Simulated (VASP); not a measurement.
# RuS2 (C2/m) in VASP: single point with PBE

Aim: the single point of RuS2 with PBE.

Everything below comes from runs of VASP 6.6.1. Logs are shortened: lines on timing, memory, paths and dates and some standing lists are left out, and cuts for length are marked.

## 1. The cell of the first run

It takes space group C2/m (No. 12, monoclinic). The conventional cell has a = 5.952 Å, b = 3.505 Å, c = 5.159 Å, α = 90.00°, β = 90.00°, γ = 90.00°. Ru (site symmetry 2/m) has 6 S at 2.38 to 2.40 Å within 3.1 Å. S (site symmetry m) has 3 Ru at 2.38 to 2.40 Å and 12 S at 3.22 to 3.51 Å within 3.6 Å.

## 2. Single point, PBE, collinear spin, ferromagnetic start

INCAR

```
  PREC = Accurate
  ENCUT = 500
  EDIFF = 1E-6
  ISMEAR = 0
  SIGMA = 0.05
  LREAL = False
  LASPH = True
  NELM = 200
  ALGO = Normal
  ISIF = 2
  LWAVE = False
  LCHARG = True
  ISPIN = 2
  MAGMOM = 0.58 0 0
  LORBIT = 11
  LMAXMIX = 4
  GGA = PE
  LELF = True
  LVHAR = True
  NBANDS = 24
  GGA_COMPAT = False
```

KPOINTS

```
Automatic mesh
0
Gamma
  12 12 8
```

POSCAR

```
RuS2
1.0
    3.5050561518      0.0000000000      0.0000000000
   -1.7525280759      2.9759486953      0.0000000000
    0.0000000000      0.0000000000      5.1593450393
Ru S
1 2
Direct
    0.0000000000      0.0000000000      0.0000000000
    0.3333333333      0.6666666667      0.2537758778
    0.6666666667      0.3333333333      0.7462241222
```

Potentials or basis: VASP PAW PBE potentials, release 64 (Ru_pv, S).

The run is started by

```sh
$ cat potpaw_PBE.64/Ru_pv/POTCAR potpaw_PBE.64/S/POTCAR > POTCAR
$ mpirun -np 1 vasp_std > vasp.out
```

OUTCAR:

```text
PREC = Accurate
   ENCUT = 500
   EDIFF = 1E-6
   ISMEAR = 0
   LREAL = False
   LASPH = True
   NELM = 200
   ISIF = 2
   ISPIN = 2
   LORBIT = 11
   GGA = PE

 ion  position               nearest neighbor table
   1  0.000  0.000  0.000-   2 2.38   3 2.38   3 2.40   2 2.40   3 2.40   2 2.40
   2  0.333  0.667  0.254-   1 2.38   1 2.40   1 2.40
   3  0.667  0.333  0.746-   1 2.38   1 2.40   1 2.40

  Warning from LATTYP: Monoclinic adjustment (A1->A3, A2->A1, A3->A2)!
  LATTYP: Found a base centered orthorhombic cell.
 ALAT       =     3.5050561518
 B/A-ratio  =     1.6980890271
 C/A-ratio  =     1.4719721499

  Lattice vectors:

 A1 = (   1.7525280759,  -2.9759486953,   0.0000000000)
 A2 = (   1.7525280759,   2.9759486953,   0.0000000000)
 A3 = (   0.0000000000,   0.0000000000,   5.1593450393)

Analysis of symmetry for initial positions (statically):
=====================================================================
 Subroutine PRICEL returns:
 Original cell was already a primitive cell.

 Routine SETGRP: Setting up the symmetry group for a
 base centered orthorhombic supercell.

 Subroutine GETGRP returns: Found  4 space group operations
 (whereof  4 operations were pure point group operations)
 out of a pool of  8 trial point group operations.

The static configuration has the point symmetry C_2h.

Analysis of symmetry for dynamics (positions and initial velocities):
=====================================================================
 Subroutine PRICEL returns:
 Original cell was already a primitive cell.

 Routine SETGRP: Setting up the symmetry group for a
 base centered orthorhombic supercell.

 Subroutine GETGRP returns: Found  4 space group operations
 (whereof  4 operations were pure point group operations)
 out of a pool of  8 trial point group operations.

The dynamic configuration has the point symmetry C_2h.

Analysis of structural, dynamic, and magnetic symmetry:
=====================================================================
 Subroutine PRICEL returns:
 Original cell was already a primitive cell.

 Routine SETGRP: Setting up the symmetry group for a
 base centered orthorhombic supercell.

 Subroutine GETGRP returns: Found  4 space group operations
 (whereof  4 operations were pure point group operations)
 out of a pool of  8 trial point group operations.

The overall configuration has the point symmetry C_2h.

 Subroutine INISYM returns: Found  4 space group operations
 (whereof  4 operations are pure point group operations),
 and found     1 'primitive' translations

----------------------------------------------------------------------------------------

                                     Primitive cell

  volume of cell :      53.8164

  direct lattice vectors                    reciprocal lattice vectors
     3.505056152  0.000000000  0.000000000     0.285302134  0.168013649  0.000000000
    -1.752528076  2.975948695  0.000000000     0.000000000  0.336027298  0.000000000
     0.000000000  0.000000000  5.159345039     0.000000000  0.000000000  0.193823052

  length of vectors
     3.505056152  3.453639427  5.159345039     0.331098013  0.336027298  0.193823052

  position of ions in fractional coordinates (direct lattice)
     0.000000000  0.000000000  0.000000000
     0.333333333  0.666666667  0.253775878
     0.666666667  0.333333333  0.746224122

  ion indices of the primitive-cell ions
   primitive index   ion index
                 1           1
                 2           2
                 3           3

----------------------------------------------------------------------------------------

 KPOINTS: Automatic mesh

Automatic generation of k-mesh.
 Grid dimensions read from file:
 generate k-points for:   12   12    8

 Generating k-lattice:

  Cartesian coordinates                     Fractional coordinates (reciprocal lattice)
     0.023775178  0.014001137  0.000000000     0.083333333  0.000000000  0.000000000
     0.000000000  0.028002275  0.000000000     0.000000000  0.083333333  0.000000000
     0.000000000  0.000000000  0.024227881     0.000000000  0.000000000  0.125000000

  Length of vectors
     0.027591501  0.028002275  0.024227881

  Shift w.r.t. Gamma in fractional coordinates (k-lattice)
     0.000000000  0.000000000  0.000000000

 Subroutine IBZKPT returns following result:
 ===========================================

 Found    320 irreducible k-points:

 Following reciprocal coordinates:
            Coordinates               Weight
  0.000000  0.000000  0.000000      1.000000
  0.083333 -0.000000  0.000000      4.000000
  0.166667  0.000000  0.000000      4.000000
  0.250000 -0.000000  0.000000      4.000000
  0.333333 -0.000000  0.000000      4.000000
  0.416667 -0.000000  0.000000      4.000000
[... 16 lines left out ...]
  0.333333  0.166667  0.000000      4.000000
  0.416667  0.166667  0.000000      4.000000
 [... further k-points ...]
   k-points           NKPTS =    320   k-points in BZ     NKDIM =    320   number of bands    NBANDS=     24
   number of dos      NEDOS =    301   number of ions     NIONS =      3
   total plane-waves  NPLWV =  31360
   dimension x,y,z NGX =    28 NGY =   28 NGZ =   40
   dimension x,y,z NGXF=    56 NGYF=   56 NGZF=   80
   ions per type =               1   2
   NGX,Y,Z   is equivalent  to a cutoff of  13.28, 13.48, 12.89 a.u.
   NGXF,Y,Z  is equivalent  to a cutoff of  26.56, 26.96, 25.78 a.u.
 SYSTEM =  unknown system
   PREC   = accura    normal or accurate (medium, high low for compatibility)
   ISTART =      0    job   : 0-new  1-cont  2-samecut
   ICHARG =      2    charge: 1-file 2-atom 10-const
   ISPIN  =      2    spin polarized calculation?
   LNONCOLLINEAR =      F non collinear calculations
   LSORBIT =      F    spin-orbit coupling
   LASPH  =      T    aspherical Exc in radial PAW
   ENCUT  =  500.0 eV  36.75 Ry    6.06 a.u.   6.39  6.30  9.41*2*pi/ulx,y,z
   NELM   =    200;   NELMIN=  2; NELMDL= -5     # of ELM steps
   EDIFF  = 0.1E-05   stopping-criterion for ELM
   LREAL  =      F    real-space projection
   EDIFFG = 0.1E-04   stopping-criterion for IOM
   NSW    =      0    number of steps for IOM
   IBRION =     -1    ionic relax: 0-MD 1-quasi-New 2-CG
   NFREE  =      0    steps in history (QN), initial steepest desc. (CG)
   ISIF   =      2    stress and relaxation
   ISYM   =      2    0-nonsym 1-usesym 2-fastsym
   POTIM  = 0.5000    time-step for ionic-motion
   TEBEG  =    0.0;   TEEND  =   0.0 temperature during run
   PSTRESS=    0.0 pullay stress
   NELECT =      26.0000    total number of electrons
   NUPDOWN=      -1.0000    fix difference up-down
   EMIN   =  10.00;   EMAX   =-10.00  energy-range for DOS
   EFERMI =   0.00;   METHOD = LEGACY
   ISMEAR =     0;   SIGMA  =   0.05  broadening in eV -4-tet -1-fermi 0-gaus
   EFERMI_NEDOS =   21; number of points for ismear=-14 and -15
   IALGO  =     38    algorithm
   IMIX   =      4    mixing-type and parameters
     AMIX     =   0.40;   BMIX     =  1.00
     AMIX_MAG =   1.60;   BMIX_MAG =  1.00
  volume/ion in A,a.u.               =      17.94       121.06
  Fermi-wavevector in a.u.,A,eV,Ry     =   1.284579  2.427503 22.451575  1.650144
  Thomas-Fermi vector in A             =   2.416765
   LORBIT       =     11    0 simple, 1 ext, 2 COOP (PROOUT), +10 PAW based schemes
   GGA     = PE    functional components
   LHFCALC =     F    Hartree Fock is set to
   AEXX    =    0.0000 exact exchange contribution
   IVDW    =     0    specifies the selected vdW correction
   LEPSILON=     F    determine dielectric tensor
   LRPA    =     F    only Hartree local field effects (RPA)
 spin polarized calculation
 Gauss-broadening in eV      SIGMA  =   0.05
  energy-cutoff  :      500.00
  volume of cell :       53.82
 maximum number of plane-waves:      1386
 NGX is ok and might be reduce to    28

 number of electron      26.0000001 magnetization       0.8719047

 Free energy of the ion-electron system (eV)
  ---------------------------------------------------
  ext. energy  EPLUGINS =         0.00000000
  ---------------------------------------------------
  free energy    TOTEN  =       -17.98842606 eV

  energy without entropy =      -17.98462808  energy(sigma->0) =      -17.98652707

 E-fermi :   6.4826     XC(G=0): -10.8042

 val. band max:        6.4812766637   @ k =   0.0000  -0.3333   0.2500
 cond. band min:       6.4831937359   @ k =   0.4167   0.2500   0.0000
 fundamental gap:      0.0019170722
 Fermi energy:         6.4825916875

 spin component 1

 k-point     1 :       0.0000    0.0000    0.0000
  band No.  band energies     occupation
      1     -36.5262      1.00000
      2     -36.4602      1.00000
      3     -36.4427      1.00000
      4      -7.9687      1.00000
      5      -5.5866      1.00000
      6       0.2468      1.00000
[... 16 lines left out ...]
     23      19.8280      0.00000
     24      20.0392      0.00000
[... 598 lines left out ...]
      2     -36.5029      1.00000
      3     -36.4405      1.00000
      4      -6.1221      1.00000
      5      -6.0817      1.00000
      6       0.7299      1.00000
[... 16 lines left out ...]
     23      18.1300      0.00000
     24      18.7797      0.00000

 [... further k-points ...]

 spin component 2

 k-point     1 :       0.0000    0.0000    0.0000
  band No.  band energies     occupation
      1     -36.0387      1.00000
      2     -35.9750      1.00000
      3     -35.9694      1.00000
      4      -7.8669      1.00000
      5      -5.4835      1.00000
      6       0.4038      1.00000
[... 16 lines left out ...]
     23      19.9919      0.00000
     24      20.1999      0.00000
[... 598 lines left out ...]
      2     -36.0166      1.00000
      3     -35.9924      1.00000
      4      -6.0156      1.00000
      5      -5.9737      1.00000
      6       0.8950      1.00000
[... 16 lines left out ...]
     23      18.2281      0.00000
     24      18.8752      0.00000

 [... further k-points ...]

------------------------ aborting loop because EDIFF is reached ----------------------------------------

  FORCE on cell =-STRESS in cart. coord.  units (eV):
  Direction    XX          YY          ZZ          XY          YZ          ZX
  --------------------------------------------------------------------------------------
  -------------------------------------------------------------------------------------
  Total       -1.3960988     -0.8560774     -0.5790751      0.0000000      0.3592698      0.0000000
  in kB      -41.5634635    -25.4864065    -17.2397299      0.0000000     10.6958739      0.0000000
  external PRESSURE =     -28.0965333 kB  Pullay stress =       0.0000000 kB

 VOLUME and BASIS-vectors are now :
 -----------------------------------------------------------------------------
  energy-cutoff  :      500.00
  volume of cell :       53.82
      direct lattice vectors                 reciprocal lattice vectors
     3.505056152  0.000000000  0.000000000     0.285302134  0.168013649  0.000000000
    -1.752528076  2.975948695  0.000000000     0.000000000  0.336027298  0.000000000
     0.000000000  0.000000000  5.159345039     0.000000000  0.000000000  0.193823052

 POSITION                                       TOTAL-FORCE (eV/Angst)
 -----------------------------------------------------------------------------------
      0.00000      0.00000      0.00000         0.000000      0.000000      0.000000
     -0.00000      1.98397      1.30932         0.000000      0.128219     -0.230914
      1.75253      0.99198      3.85003         0.000000     -0.128219      0.230914
 -----------------------------------------------------------------------------------
    total drift:                               -0.000000     -0.000000     -0.000000

  FREE ENERGIE OF THE ION-ELECTRON SYSTEM (eV)
  ---------------------------------------------------
  free  energy   TOTEN  =       -17.9884260561 eV

  energy  without entropy=      -17.9846280779  energy(sigma->0) =      -17.98652707

 total charge

# of ion       s       p       d       tot
------------------------------------------
    1        0.332   6.267   5.951  12.550
    2        1.362   2.272   0.000   3.635
    3        1.362   2.272   0.000   3.635
--------------------------------------------------
tot          3.057  10.812   5.951  19.820

 magnetization (x)

# of ion       s       p       d       tot
------------------------------------------
    1        0.011   0.016   0.618   0.645
    2        0.003   0.062   0.000   0.065
    3        0.003   0.062   0.000   0.065
--------------------------------------------------
tot          0.016   0.140   0.618   0.775
```

Run time: 22 min. Hardware: 1 thread of AMD EPYC 9755, shared host; peak memory 0.58 GiB.

Results:

| Property | Result |
| --- | --- |
| Free energy | -17.9884 eV |
| Pressure | -2.8 GPa |
| Largest force | 0.264 eV/Å |
| Net moment | 0.87 μB per cell |
| Site moments | Ru +0.65; S +0.07 μB |
| Valence electrons inside the program's atomic spheres | Ru 12.55; S 3.63 |

Forces in eV/Å, atoms in the order of the input:
```
Ru   0.000  0.000  0.000
S    0.000  0.128 -0.231
S    0.000 -0.128  0.231
```

Levels at points of the mesh, in eV from the Fermi level:
Spin up:
```csv
k point,band 9,band 10,band 11,band 12,band 13,band 14,band 15,band 16,band 17,band 18
"(0.00, 0.00, 0.00)",-1.95,-1.84,-0.64,-0.48,-0.39,0.33,2.67,2.74,5.43,6.93
"(0.50, 0.00, 0.00)",-3.64,-3.13,-2.30,-1.34,-1.00,-0.43,2.66,3.40,7.10,7.22
"(0.00, 0.50, 0.00)",-3.61,-3.05,-2.48,-1.39,-1.02,-0.38,2.74,3.36,6.90,7.11
"(0.00, 0.00, 0.50)",-2.60,-1.98,-1.87,-0.81,-0.72,0.26,3.33,3.39,6.43,8.35
"(0.50, 0.00, 0.50)",-3.70,-1.77,-1.73,-1.08,-1.00,-0.53,2.43,3.44,5.77,6.78
"(0.00, 0.50, 0.50)",-3.73,-1.89,-1.72,-1.09,-1.02,-0.50,2.38,3.56,5.69,6.68
```
Spin down:
```
           k point  band 10  band 11  band 12  band 13  band 14  band 15  band 16  band 17
(0.00, 0.00, 0.00)    -1.37    -0.35    -0.26    -0.25     0.39     2.90     2.95     5.48
(0.50, 0.00, 0.00)    -3.06    -2.19    -1.00    -0.42     0.09     2.88     3.60     7.20
(0.00, 0.50, 0.00)    -2.97    -2.36    -1.05    -0.38     0.15     2.95     3.57     7.00
(0.00, 0.00, 0.50)    -1.49    -1.40    -0.69    -0.60     0.57     3.56     3.60     6.49
(0.50, 0.00, 0.50)    -1.61    -1.38    -1.00    -0.44     0.01     2.64     3.66     5.84
(0.00, 0.50, 0.50)    -1.77    -1.35    -1.00    -0.40     0.05     2.60     3.77     5.75
```

Caveat: an empty level that is flat over the whole mesh can mark a ghost state of the potentials, or a narrow d or f band.
